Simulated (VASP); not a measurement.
# Co (P6/mmm) in VASP: a series of runs

Runs on Co. Level: BLYP. Tasks: single point.

Everything below comes from runs of VASP 6.6.1. Logs are shortened: lines on timing, memory, paths and dates and some standing lists are left out, and cuts for length are marked.

## Step 1: The cell of the first run

It takes space group P6/mmm (No. 191, hexagonal). Conventional cell: a = 3.965 Å, b = 3.965 Å, c = 2.436 Å, α = 90.00°, β = 90.00°, γ = 120.00°. Co (site symmetry 6/mmm) has 14 Co at 2.44 to 2.59 Å within 3.2 Å. Co (site symmetry -6m2) has 11 Co at 2.29 to 2.59 Å within 3.0 Å.

This isn't the form of Co at room conditions, which is hcp.

## Step 2: Single point, BLYP

Contents of INCAR:

```
  AGGAC = 1.0
  AGGAX = 1.0
  ALDAC = 0.0
  ALDAX = 1.0
  ALGO = Normal
  EDIFF = 1E-7
  ENCUT = 520
  GGA = B5
  ISIF = 2
  ISMEAR = -1
  LASPH = T
  LCHARG = T
  LELF = T
  LREAL = F
  LVHAR = T
  LWAVE = F
  NBANDS = 20
  NELM = 80
  PREC = Accurate
  SIGMA = 0.1
```

Contents of KPOINTS:

```
k-points
0
Gamma
  9 9 13
```

Contents of POSCAR:

```
Co
1.0
    3.9651980975      0.0000000000      0.0000000000
   -1.9825990488      3.4339622835      0.0000000000
    0.0000000000      0.0000000000      2.4364600606
Co
3
Direct
    0.0000000000      0.0000000000      0.0000000000
    0.3333333333      0.6666666667      0.5000000000
    0.6666666667      0.3333333333      0.5000000000
```

Potentials or basis: VASP PAW PBE potentials, release 64 (Co).

Started as:

```bash
cat potpaw_PBE.64/Co/POTCAR > POTCAR
mpirun -np 1 vasp_std > vasp.out
```

OUTCAR:

```text
EDIFF = 1E-7
   ENCUT = 520
   GGA = B5
   ISIF = 2
   ISMEAR = -1
   LASPH = T
   LREAL = F
   NELM = 80
   PREC = Accurate

 ion  position               nearest neighbor table
   1  0.000  0.000  0.000-   2 2.59   3 2.59   2 2.59   3 2.59   3 2.59   3 2.59   2 2.59   2 2.59
                             3 2.59   3 2.59   2 2.59   2 2.59
   2  0.333  0.667  0.500-   3 2.29   3 2.29   3 2.29   1 2.59   1 2.59   1 2.59   1 2.59   1 2.59
                             1 2.59
   3  0.667  0.333  0.500-   2 2.29   2 2.29   2 2.29   1 2.59   1 2.59   1 2.59   1 2.59   1 2.59
                             1 2.59

  LATTYP: Found a hexagonal cell.
 ALAT       =     3.9651980975
 C/A-ratio  =     0.6144611191

  Lattice vectors:

 A1 = (   3.9651980975,   0.0000000000,   0.0000000000)
 A2 = (  -1.9825990488,   3.4339622835,   0.0000000000)
 A3 = (   0.0000000000,   0.0000000000,   2.4364600606)

Analysis of symmetry for initial positions (statically):
=====================================================================
 Subroutine PRICEL returns:
 Original cell was already a primitive cell.

 Routine SETGRP: Setting up the symmetry group for a
 hexagonal supercell.

 Subroutine GETGRP returns: Found 24 space group operations
 (whereof 24 operations were pure point group operations)
 out of a pool of 24 trial point group operations.

The static configuration has the point symmetry D_6h.

Analysis of symmetry for dynamics (positions and initial velocities):
=====================================================================
 Subroutine PRICEL returns:
 Original cell was already a primitive cell.

 Routine SETGRP: Setting up the symmetry group for a
 hexagonal supercell.

 Subroutine GETGRP returns: Found 24 space group operations
 (whereof 24 operations were pure point group operations)
 out of a pool of 24 trial point group operations.

The dynamic configuration has the point symmetry D_6h.

 Subroutine INISYM returns: Found 24 space group operations
 (whereof 24 operations are pure point group operations),
 and found     1 'primitive' translations

----------------------------------------------------------------------------------------

                                     Primitive cell

  volume of cell :      33.1757

[... 86 lines left out ...]
   LSORBIT =      F    spin-orbit coupling
   LASPH  =      T    aspherical Exc in radial PAW
   ENCUT  =  520.0 eV  38.22 Ry    6.18 a.u.   7.37  7.37  4.53*2*pi/ulx,y,z
   NELM   =     80;   NELMIN=  2; NELMDL= -5     # of ELM steps
   EDIFF  = 0.1E-06   stopping-criterion for ELM
   LREAL  =      F    real-space projection
   EDIFFG = 0.1E-05   stopping-criterion for IOM
   NSW    =      0    number of steps for IOM
   IBRION =     -1    ionic relax: 0-MD 1-quasi-New 2-CG
   NFREE  =      0    steps in history (QN), initial steepest desc. (CG)
   ISIF   =      2    stress and relaxation
   ISYM   =      2    0-nonsym 1-usesym 2-fastsym
   POTIM  = 0.5000    time-step for ionic-motion
   TEBEG  =    0.0;   TEEND  =   0.0 temperature during run
   PSTRESS=    0.0 pullay stress
   NELECT =      27.0000    total number of electrons
   NUPDOWN=      -1.0000    fix difference up-down
   EMIN   =  10.00;   EMAX   =-10.00  energy-range for DOS
   EFERMI =   0.00;   METHOD = LEGACY
   ISMEAR =    -1;   SIGMA  =   0.10  broadening in eV -4-tet -1-fermi 0-gaus
   EFERMI_NEDOS =   21; number of points for ismear=-14 and -15
   IALGO  =     38    algorithm
   IMIX   =      4    mixing-type and parameters
     AMIX     =   0.40;   BMIX     =  1.00
     AMIX_MAG =   1.60;   BMIX_MAG =  1.00
  volume/ion in A,a.u.               =      11.06        74.63
  Fermi-wavevector in a.u.,A,eV,Ry     =   1.528467  2.888385 31.786102  2.336213
  Thomas-Fermi vector in A             =   2.636222
   LORBIT       =      0    0 simple, 1 ext, 2 COOP (PROOUT), +10 PAW based schemes
   GGA     = B5    functional components
   LHFCALC =     F    Hartree Fock is set to
   AEXX    =    0.0000 exact exchange contribution
   IVDW    =     0    specifies the selected vdW correction
   LEPSILON=     F    determine dielectric tensor
   LRPA    =     F    only Hartree local field effects (RPA)
 non-spin polarized calculation
  energy-cutoff  :      520.00
  volume of cell :       33.18
 maximum number of plane-waves:       921
 NGX is ok and might be reduce to    30

 number of electron      27.0000017 magnetization

 Free energy of the ion-electron system (eV)
  ---------------------------------------------------
  ext. energy  EPLUGINS =         0.00000000
  ---------------------------------------------------
  free energy    TOTEN  =       -17.29213965 eV

  energy without entropy =      -16.97675797  energy(sigma->0) =      -17.13444881

 E-fermi :  10.3553     XC(G=0): -12.6971

 val. band max:       10.3532918607   @ k =   0.2222   0.0000   0.4615
 cond. band min:      10.3560536867   @ k =   0.1111   0.1111   0.2308
 fundamental gap:      0.0027618260
 Fermi energy:        10.3552971647

 k-point     1 :       0.0000    0.0000    0.0000
  band No.  band energies     occupation
      1       1.8416      2.00000
      2       6.4973      2.00000
      3       7.7177      2.00000
      4       7.7177      2.00000
      5       7.7338      2.00000
      6       7.7338      2.00000
[... 541 lines left out ...]
     19      22.5989      0.00000
     20      22.6804      0.00000

 [... further k-points ...]

------------------------ aborting loop because EDIFF is reached ----------------------------------------

  FORCE on cell =-STRESS in cart. coord.  units (eV):
  Direction    XX          YY          ZZ          XY          YZ          ZX
  --------------------------------------------------------------------------------------
  -------------------------------------------------------------------------------------
  Total       -0.0355681     -0.0355681     -0.0527973      0.0000000     -0.0000000      0.0000000
  in kB       -1.7177149     -1.7177149     -2.5497778      0.0000000     -0.0000000      0.0000000
  external PRESSURE =      -1.9950692 kB  Pullay stress =       0.0000000 kB

 VOLUME and BASIS-vectors are now :
 -----------------------------------------------------------------------------
  energy-cutoff  :      520.00
  volume of cell :       33.18
      direct lattice vectors                 reciprocal lattice vectors
     3.965198098  0.000000000  0.000000000     0.252194210  0.145604395  0.000000000
    -1.982599049  3.433962284  0.000000000     0.000000000  0.291208790  0.000000000
     0.000000000  0.000000000  2.436460061     0.000000000  0.000000000  0.410431517

 POSITION                                       TOTAL-FORCE (eV/Angst)
 -----------------------------------------------------------------------------------
      0.00000      0.00000      0.00000        -0.000000      0.000000      0.000000
     -0.00000      2.28931      1.21823         0.000000     -0.000000      0.000000
      1.98260      1.14465      1.21823        -0.000000      0.000000     -0.000000
 -----------------------------------------------------------------------------------
    total drift:                               -0.000000      0.000000      0.000000

  FREE ENERGIE OF THE ION-ELECTRON SYSTEM (eV)
  ---------------------------------------------------
  free  energy   TOTEN  =       -17.2921396487 eV

  energy  without entropy=      -16.9767579705  energy(sigma->0) =      -17.13444881
```

stdout:

```text
POSCAR found type information on POSCAR Co
 POSCAR found :  1 types and       3 ions
 scaLAPACK will be used
 -----------------------------------------------------------------------------
|                                                                             |
|                                                                             |
|     You enforced a specific xc type in the INCAR file but a different       |
|     I HOPE YOU KNOW WHAT YOU ARE DOING!                                     |
|                                                                             |
 -----------------------------------------------------------------------------

 LDA part: xc-table for (Slater(with rela. corr.)+VWN5), standard interpolation
 POSCAR, INCAR and KPOINTS ok, starting setup
 FFT: planning ... GRIDC
 FFT: planning ... GRID_SOFT
 FFT: planning ... GRID
 WAVECAR not read
 entering main loop
```

Wall time 62 s (1 thread of AMD EPYC 9R45 (Zen 5), shared host); peak memory 0.14 GiB.

Results:

```
Free energy            : -17.2921 eV
Pressure               : -0.2 GPa
Band gap on the k mesh : zero (an odd number of electrons rules out a gap without spin polarisation)
```

Caveat: the PAW data sets were made with another functional, which shifts forces and pressure a little; the run has no spin polarisation. Spin polarisation is off, so any magnetic state and its effect on volume and gap are missing.

## Step 3: Single point, BLYP (9.73 Å³/atom)

This run uses another cell than the first one, of 9.73 Å³/atom.

Contents of INCAR:

```
  PREC = Accurate
  ENCUT = 520
  EDIFF = 1E-7
  ISMEAR = -1
  SIGMA = 0.1
  LREAL = False
  LASPH = True
  NELM = 100
  ALGO = Normal
  ISIF = 2
  LWAVE = False
  LCHARG = False
  GGA = B5
  ALDAX = 1.0
  AGGAX = 1.0
  AGGAC = 1.0
  ALDAC = 0.0
  NBANDS = 20
```

Contents of KPOINTS:

```
Automatic mesh
0
Gamma
  10 10 14
```

Contents of POSCAR:

```
Co
1.0
    3.7997857803      0.0000000000      0.0000000000
   -1.8998928902      3.2907110147      0.0000000000
    0.0000000000      0.0000000000      2.3348206230
Co
3
Direct
    0.0000000000      0.0000000000      0.0000000000
    0.3333333333      0.6666666667      0.5000000000
    0.6666666667      0.3333333333      0.5000000000
```

Potentials or basis: VASP PAW PBE potentials, release 64 (Co).

Started as:

```bash
cat potpaw_PBE.64/Co/POTCAR > POTCAR
mpirun -np 1 vasp_std > vasp.out
```

It took 60 s on 1 thread of AMD EPYC 9R45 (Zen 5), shared host; peak memory 0.15 GiB.

It converged, with:

| Quantity | Value |
| --- | --- |
| Free energy | -16.9049 eV |
| Pressure | 35.3 GPa |
| Band gap on the k mesh | zero (an odd number of electrons rules out a gap without spin polarisation) |

Stress tensor (GPa, compression positive):
```
36.11  0.00  0.00
 0.00 36.11  0.00
 0.00  0.00 33.74
```

Levels at points of the mesh, in eV from the Fermi level:
```csv
k point,band 12,band 13,band 14,band 15,band 16,band 17
"(0.00, 0.00, 0.00)",-1.12,-1.07,-1.07,0.50,0.50,7.68
"(0.50, 0.00, 0.00)",-0.18,0.05,0.08,0.10,0.26,0.53
"(0.00, 0.00, 0.50)",-0.01,0.22,0.22,1.03,1.96,2.89
"(0.50, 0.00, 0.50)",-0.27,0.11,0.34,0.75,2.46,2.87
```

Caveat: the cell stands under pressure; the PAW data sets were made with another functional, which shifts forces and pressure a little; the run has no spin polarisation. Spin polarisation is off, so any magnetic state and its effect on volume and gap are missing.

## Step 4: Single point, BLYP (10.17 Å³/atom)

This run uses another cell than the first one, of 10.17 Å³/atom.

Contents of INCAR:

```
PREC = Accurate
ENCUT = 520
EDIFF = 1E-6
ISMEAR = -1
SIGMA = 0.1
LREAL = False
LASPH = True
NELM = 60
ALGO = Normal
ISIF = 2
LWAVE = False
LCHARG = False
GGA = B5
ALDAX = 1.0
AGGAX = 1.0
AGGAC = 1.0
ALDAC = 0.0
NBANDS = 20
```

KPOINTS is that of step 3.

Contents of POSCAR:

```
Co
1.0
    3.8565073634      0.0000000000      0.0000000000
   -1.9282536817      3.3398333466      0.0000000000
    0.0000000000      0.0000000000      2.3696738304
Co
3
Direct
    0.0000000000      0.0000000000      0.0000000000
    0.3333333333      0.6666666667      0.5000000000
    0.6666666667      0.3333333333      0.5000000000
```

Potentials or basis: VASP PAW PBE potentials, release 64 (Co).

Started as:

```bash
cat potpaw_PBE.64/Co/POTCAR > POTCAR
mpirun -np 1 vasp_std > vasp.out
```

OUTCAR:

```text
PREC = Accurate
   ENCUT = 520
   EDIFF = 1E-6
   ISMEAR = -1
   LREAL = False
   LASPH = True
   NELM = 60
   ISIF = 2
   GGA = B5

 ion  position               nearest neighbor table
   1  0.000  0.000  0.000-   2 2.52   3 2.52   2 2.52   3 2.52   3 2.52   3 2.52   2 2.52   2 2.52
                             3 2.52   3 2.52   2 2.52   2 2.52
   2  0.333  0.667  0.500-   3 2.23   3 2.23   3 2.23   1 2.52   1 2.52   1 2.52   1 2.52   1 2.52
                             1 2.52
   3  0.667  0.333  0.500-   2 2.23   2 2.23   2 2.23   1 2.52   1 2.52   1 2.52   1 2.52   1 2.52
                             1 2.52

  LATTYP: Found a hexagonal cell.
 ALAT       =     3.8565073634
 C/A-ratio  =     0.6144611191

  Lattice vectors:

 A1 = (   3.8565073634,   0.0000000000,   0.0000000000)
 A2 = (  -1.9282536817,   3.3398333466,   0.0000000000)
 A3 = (   0.0000000000,   0.0000000000,   2.3696738304)

Analysis of symmetry for initial positions (statically):
=====================================================================
 Subroutine PRICEL returns:
 Original cell was already a primitive cell.
[... 165 lines left out ...]
  ---------------------------------------------------
  ext. energy  EPLUGINS =         0.00000000
  ---------------------------------------------------
  free energy    TOTEN  =       -17.13443332 eV

  energy without entropy =      -16.84726228  energy(sigma->0) =      -16.99084780

 E-fermi :  11.6455     XC(G=0): -13.1800

 val. band max:       11.6419601880   @ k =   0.4000   0.0000   0.1429
 cond. band min:      11.6485000327   @ k =   0.2000   0.0000   0.1429
 fundamental gap:      0.0065398447
 Fermi energy:        11.6455171607

 k-point     1 :       0.0000    0.0000    0.0000
  band No.  band energies     occupation
      1       2.5897      2.00000
      2       7.2959      2.00000
      3       8.6857      2.00000
      4       8.6858      2.00000
      5       8.6925      2.00000
      6       8.6925      2.00000
[... 541 lines left out ...]
     19      20.3649      0.00000
     20      26.6734      0.00000

 [... further k-points ...]
[... 5 lines left out ...]
  --------------------------------------------------------------------------------------
  -------------------------------------------------------------------------------------
  Total        4.0235807      4.0235807      3.7540862     -0.0000000     -0.0000000     -0.0000000
  in kB      211.2106246    211.2106246    197.0640004     -0.0000000     -0.0000000     -0.0000000
  external PRESSURE =     206.4950832 kB  Pullay stress =       0.0000000 kB

 VOLUME and BASIS-vectors are now :
 -----------------------------------------------------------------------------
  energy-cutoff  :      520.00
  volume of cell :       30.52
      direct lattice vectors                 reciprocal lattice vectors
     3.856507363  0.000000000  0.000000000     0.259301981  0.149708069  0.000000000
    -1.928253682  3.339833347  0.000000000     0.000000000  0.299416137  0.000000000
     0.000000000  0.000000000  2.369673830     0.000000000  0.000000000  0.421999006

 POSITION                                       TOTAL-FORCE (eV/Angst)
 -----------------------------------------------------------------------------------
      0.00000      0.00000      0.00000         0.000000      0.000000      0.000000
     -0.00000      2.22656      1.18484        -0.000000     -0.000000      0.000000
      1.92825      1.11328      1.18484         0.000000      0.000000     -0.000000
 -----------------------------------------------------------------------------------
    total drift:                               -0.000000      0.000000      0.000000

  FREE ENERGIE OF THE ION-ELECTRON SYSTEM (eV)
  ---------------------------------------------------
  free  energy   TOTEN  =       -17.1344333173 eV

  energy  without entropy=      -16.8472622785  energy(sigma->0) =      -16.99084780
```

It took 56 s on 1 thread of AMD EPYC 9R45 (Zen 5), shared host; peak memory 0.15 GiB.

What came out:

```yaml
Free_energy: -17.1344 eV
Pressure: 20.6 GPa
Band_gap_on_the_k_mesh: zero (an odd number of electrons rules out a gap without spin polarisation)
```

Caveat: the cell stands under pressure; the PAW data sets were made with another functional, which shifts forces and pressure a little; the run has no spin polarisation. Spin polarisation is off, so any magnetic state and its effect on volume and gap are missing.

## Step 5: Overview

| cell | k mesh | gap on the mesh (eV) | pressure (GPa) |
| --- | --- | --- | --- |
| a = 3.965, b = 3.965, c = 2.436 Å, angles 90.0, 90.0, 120.0°, 3 atoms | 9 × 9 × 13 | none | -0.2 |
| a = 3.800, b = 3.800, c = 2.335 Å, angles 90.0, 90.0, 120.0°, 3 atoms | 10 × 10 × 14 | none | 35.3 |
| a = 3.857, b = 3.857, c = 2.370 Å, angles 90.0, 90.0, 120.0°, 3 atoms | 10 × 10 × 14 | none | 20.6 |

Alike in all rows: task single point; level BLYP; potentials or basis VASP PAW PBE potentials, release 64 (Co); no spin polarisation; cutoff (eV) 520; smearing fermi-dirac 0.1 eV.

Caveats: the PAW data sets were made with another functional, which shifts forces and pressure a little; the run has no spin polarisation; the cell stands under pressure (at least some runs).

Absolute energies hang on the potentials; compare differences alone.
